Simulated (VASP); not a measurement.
# W (Im-3m) in VASP: elastic constants with PBEsol

Aim: the elastic constants of W with PBEsol.

Everything below comes from runs of VASP 6.6.1. Logs are shortened: lines on timing, memory, paths and dates and some standing lists are left out, and cuts for length are marked.

**1. The cell of the first run**

The structure is cubic, space group Im-3m (No. 229). The conventional cell has a = 3.155 Å, b = 3.155 Å, c = 3.155 Å, α = 90.00°, β = 90.00°, γ = 90.00°. Within 3.6 Å of W (site symmetry m-3m) lie 14 W at 2.73 to 3.15 Å.

**2. Elastic constants, PBEsol**

INCAR reads:

```
ALGO = Normal
EDIFF = 1E-8
ENCUT = 500
GGA = PS
GGA_COMPAT = F
IBRION = 6
ISIF = 3
ISMEAR = -1
LASPH = T
LCHARG = F
LREAL = F
LWAVE = F
NBANDS = 13
NELM = 120
NFREE = 2
NSW = 1
POTIM = 0.015
PREC = Accurate
SIGMA = 0.15
```

KPOINTS reads:

```
k-points
0
Gamma
  18 18 18
```

POSCAR reads:

```
W
1.0
   -1.5772679931      1.5772679931      1.5772679931
    1.5772679931     -1.5772679931      1.5772679931
    1.5772679931      1.5772679931     -1.5772679931
W
1
Direct
    0.0000000000      0.0000000000      0.0000000000
```

Potentials or basis: VASP PAW PBE potentials, release 64 (W_sv).

The run is started by

```sh
cat potpaw_PBE.64/W_sv/POTCAR > POTCAR
mpirun -np 1 vasp_std > vasp.out
```

OUTCAR:

```text
EDIFF = 1E-8
   ENCUT = 500
   GGA = PS
   IBRION = 6
   ISIF = 3
   ISMEAR = -1
   LASPH = T
   LREAL = F
   NELM = 120
   NFREE = 2
   NSW = 1
   POTIM = 0.015
   PREC = Accurate

 ion  position               nearest neighbor table
   1  0.000  0.000  0.000-

  LATTYP: Found a body centered cubic cell.
 ALAT       =     3.1545359862

  Lattice vectors:

 A1 = (  -1.5772679931,   1.5772679931,   1.5772679931)
 A2 = (   1.5772679931,  -1.5772679931,   1.5772679931)
 A3 = (   1.5772679931,   1.5772679931,  -1.5772679931)

Analysis of symmetry for initial positions (statically):
=====================================================================
 Subroutine PRICEL returns:
 Original cell was already a primitive cell.

 Routine SETGRP: Setting up the symmetry group for a
 body centered cubic supercell.

 Subroutine GETGRP returns: Found 48 space group operations
 (whereof 48 operations were pure point group operations)
 out of a pool of 48 trial point group operations.

The static configuration has the point symmetry O_h .

Analysis of symmetry for dynamics (positions and initial velocities):
=====================================================================
 Subroutine PRICEL returns:
 Original cell was already a primitive cell.

 Routine SETGRP: Setting up the symmetry group for a
 body centered cubic supercell.

 Subroutine GETGRP returns: Found 48 space group operations
 (whereof 48 operations were pure point group operations)
 out of a pool of 48 trial point group operations.

The dynamic configuration has the point symmetry O_h .

 Subroutine INISYM returns: Found 48 space group operations
 (whereof 48 operations are pure point group operations),
 and found     1 'primitive' translations

----------------------------------------------------------------------------------------

                                     Primitive cell

  volume of cell :      15.6955

  direct lattice vectors                    reciprocal lattice vectors
    -1.577267993  1.577267993  1.577267993     0.000000000  0.317003833  0.317003833
     1.577267993 -1.577267993  1.577267993     0.317003833  0.000000000  0.317003833
     1.577267993  1.577267993 -1.577267993     0.317003833  0.317003833  0.000000000

  length of vectors
     2.731908301  2.731908301  2.731908301     0.448311120  0.448311120  0.448311120

  position of ions in fractional coordinates (direct lattice)
     0.000000000  0.000000000  0.000000000

  ion indices of the primitive-cell ions
   primitive index   ion index
                 1           1

----------------------------------------------------------------------------------------

 KPOINTS: k-points

Automatic generation of k-mesh.
 Grid dimensions read from file:
 generate k-points for:   18   18   18

 Generating k-lattice:

  Cartesian coordinates                     Fractional coordinates (reciprocal lattice)
     0.000000000  0.017611324  0.017611324     0.055555556  0.000000000  0.000000000
     0.017611324  0.000000000  0.017611324     0.000000000  0.055555556  0.000000000
     0.017611324  0.017611324  0.000000000     0.000000000  0.000000000  0.055555556

  Length of vectors
     0.024906173  0.024906173  0.024906173
[... 98 lines left out ...]
  ext. energy  EPLUGINS =         0.00000000
  ---------------------------------------------------
  free energy    TOTEN  =       -13.82025326 eV

  energy without entropy =      -13.78239293  energy(sigma->0) =      -13.80132310

------------------------ aborting loop because EDIFF is reached ----------------------------------------

  FORCE on cell =-STRESS in cart. coord.  units (eV):
  Direction    XX          YY          ZZ          XY          YZ          ZX
  --------------------------------------------------------------------------------------
  -------------------------------------------------------------------------------------
  Total        0.0636793      0.0636793      0.0636793     -0.0000000      0.0000000     -0.0000000
  in kB        6.5002809      6.5002809      6.5002809     -0.0000000      0.0000000     -0.0000000
  external PRESSURE =       6.5002809 kB  Pullay stress =       0.0000000 kB
[... 86 lines left out ...]
  FREE ENERGIE OF THE ION-ELECTRON SYSTEM (eV)
  ---------------------------------------------------
  free  energy   TOTEN  =       -13.8131176001 eV

  energy  without entropy=      -13.7754788588  energy(sigma->0) =      -13.79429823

[... ionic steps 4 to 12 ...]

--------------------------------------- Ionic step       13  -------------------------------------------

 number of electron      14.0000004 magnetization

------------------------ aborting loop because EDIFF is reached ----------------------------------------
[... 65 lines left out ...]
--------------------------------------- Ionic step       15  -------------------------------------------

 number of electron      14.0000003 magnetization

 Free energy of the ion-electron system (eV)
  ---------------------------------------------------
  ext. energy  EPLUGINS =         0.00000000
  ---------------------------------------------------
  free energy    TOTEN  =       -13.82025273 eV

  energy without entropy =      -13.78239241  energy(sigma->0) =      -13.80132257

 E-fermi :  11.4058     XC(G=0): -13.8168

 val. band max:       11.4020642486   @ k =  -0.1667   0.1667   0.0556
 cond. band min:      11.4113710558   @ k =  -0.2778   0.3333   0.2222
 fundamental gap:      0.0093068072
 Fermi energy:        11.4057944982

 k-point     1 :       0.0000    0.0000    0.0000
  band No.  band energies     occupation
      1     -62.7113      2.00000
      2     -26.2545      2.00000
      3     -26.2545      2.00000
      4     -26.2545      2.00000
      5       1.7101      2.00000
      6      10.1682      1.99948
      7      10.1682      1.99948
      8      10.1682      1.99948
      9      13.6793      0.00000
     10      13.6793      0.00000
     11      25.9820      0.00000
     12      25.9820      0.00000
     13      25.9820      0.00000
[... 354 lines left out ...]
  band No.  band energies     occupation
      1     -62.5704      2.00000
      2     -27.5092      2.00000
      3     -26.7250      2.00000
      4     -26.3217      2.00000
      5       5.5120      2.00000
      6       7.9540      2.00000
      7      10.8499      1.95204
      8      13.4599      0.00000
      9      14.8113      0.00000
     10      17.9531      0.00000
     11      22.4705      0.00000
     12      24.0529      0.00000
     13      28.3900      0.00000

 [... further k-points ...]

------------------------ aborting loop because EDIFF is reached ----------------------------------------

  FORCE on cell =-STRESS in cart. coord.  units (eV):
  Direction    XX          YY          ZZ          XY          YZ          ZX
  --------------------------------------------------------------------------------------
  -------------------------------------------------------------------------------------
  Total        0.0636995      0.0636995      0.0636995     -0.0000000     -0.0000000      0.0000000
  in kB        6.5023498      6.5023498      6.5023498     -0.0000000     -0.0000000      0.0000000
  external PRESSURE =       6.5023498 kB  Pullay stress =       0.0000000 kB
[... 16 lines left out ...]
  FREE ENERGIE OF THE ION-ELECTRON SYSTEM (eV)
  ---------------------------------------------------
  free  energy   TOTEN  =       -13.8202527305 eV

  energy  without entropy=      -13.7823924086  energy(sigma->0) =      -13.80132257

 INTERNAL STRAIN TENSORS FROM STRAINED CELLS
 ============================================

 INTERNAL STRAIN TENSOR FOR ION    1 for displacements in x,y,z  (eV/Angst):
          X           Y           Z          XY          YZ          ZX
  --------------------------------------------------------------------------------
  x     0.00000    -0.00000    -0.00000     0.00000    -0.00000     0.00000
  y    -0.00000     0.00000    -0.00000     0.00000     0.00000     0.00000
  z    -0.00000     0.00000     0.00000     0.00000     0.00000    -0.00000

 INTERNAL STRAIN TENSORS FROM DISPLACED ATOMS
 ============================================

 INTERNAL STRAIN TENSOR FOR ION    1 for displacements in x,y,z  (eV/Angst):
          X           Y           Z          XY          YZ          ZX
  --------------------------------------------------------------------------------
  x     0.00000     0.00000     0.00000     0.00000     0.00000     0.00000
  y     0.00000     0.00000     0.00000     0.00000     0.00000     0.00000
  z     0.00000     0.00000     0.00000     0.00000     0.00000     0.00000

 Eigenvectors and eigenvalues of the dynamical matrix
 ----------------------------------------------------

   1 f  =    0.000000 THz     0.000000 2PiTHz    0.000000 cm-1     0.000000 meV
             X         Y         Z           dx          dy          dz
      0.000000  0.000000  0.000000     0.178467   -0.983946    0.000000

   2 f  =    0.000000 THz     0.000000 2PiTHz    0.000000 cm-1     0.000000 meV
             X         Y         Z           dx          dy          dz
      0.000000  0.000000  0.000000    -0.983946   -0.178467    0.000000

   3 f  =    0.000000 THz     0.000000 2PiTHz    0.000000 cm-1     0.000000 meV
             X         Y         Z           dx          dy          dz
      0.000000  0.000000  0.000000     0.000000    0.000000    1.000000

--------------------------------------------------------------------------------------------------------

 ELASTIC MODULI CONTR FROM IONIC RELAXATION (kBar)
 Direction    XX          YY          ZZ          XY          YZ          ZX
 --------------------------------------------------------------------------------
 XX           0.0000      0.0000      0.0000      0.0000      0.0000      0.0000
 YY           0.0000      0.0000      0.0000      0.0000      0.0000      0.0000
 ZZ           0.0000      0.0000      0.0000      0.0000      0.0000      0.0000
 XY           0.0000      0.0000      0.0000      0.0000      0.0000      0.0000
 YZ           0.0000      0.0000      0.0000      0.0000      0.0000      0.0000
 ZX           0.0000      0.0000      0.0000      0.0000      0.0000      0.0000
 --------------------------------------------------------------------------------

 TOTAL ELASTIC MODULI (kBar)
 Direction    XX          YY          ZZ          XY          YZ          ZX
 --------------------------------------------------------------------------------
 XX        5424.5758   2199.4040   2199.4040     -0.0000     -0.0000      0.0000
 YY        2199.4040   5424.5758   2199.4040     -0.0000     -0.0000     -0.0000
 ZZ        2199.4040   2199.4040   5424.5758     -0.0000      0.0000      0.0000
 XY          -0.0000     -0.0000     -0.0000   1496.6875      0.0000     -0.0000
 YZ          -0.0000     -0.0000      0.0000      0.0000   1496.6875      0.0000
 ZX           0.0000     -0.0000      0.0000     -0.0000      0.0000   1496.6875
 --------------------------------------------------------------------------------
```

Run time: 19 min. Hardware: 1 thread of Oxide Virtual Turin-like, shared host; peak memory 0.53 GiB.

What came out:

| Property | Result |
| --- | --- |
| Elastic constants C11, C12, C44 | 542, 220, 150 GPa |
| Voigt bulk modulus | 327 GPa |

Elastic tensor in Voigt notation (GPa, in the Cartesian axes of the cell as first typed):
```
542 220 220   0   0   0
220 542 220   0   0   0
220 220 542   0   0   0
  0   0   0 150   0   0
  0   0   0   0 150   0
  0   0   0   0   0 150
```

Clamped-ion elastic tensor (GPa):
```
542 220 220   0   0   0
220 542 220   0   0   0
220 220 542   0   0   0
  0   0   0 150   0   0
  0   0   0   0 150   0
  0   0   0   0   0 150
```

Caveat: the PAW data sets were made with another functional, which shifts forces and pressure a little; spin-orbit coupling is left out, which moves the levels of the heavy elements.
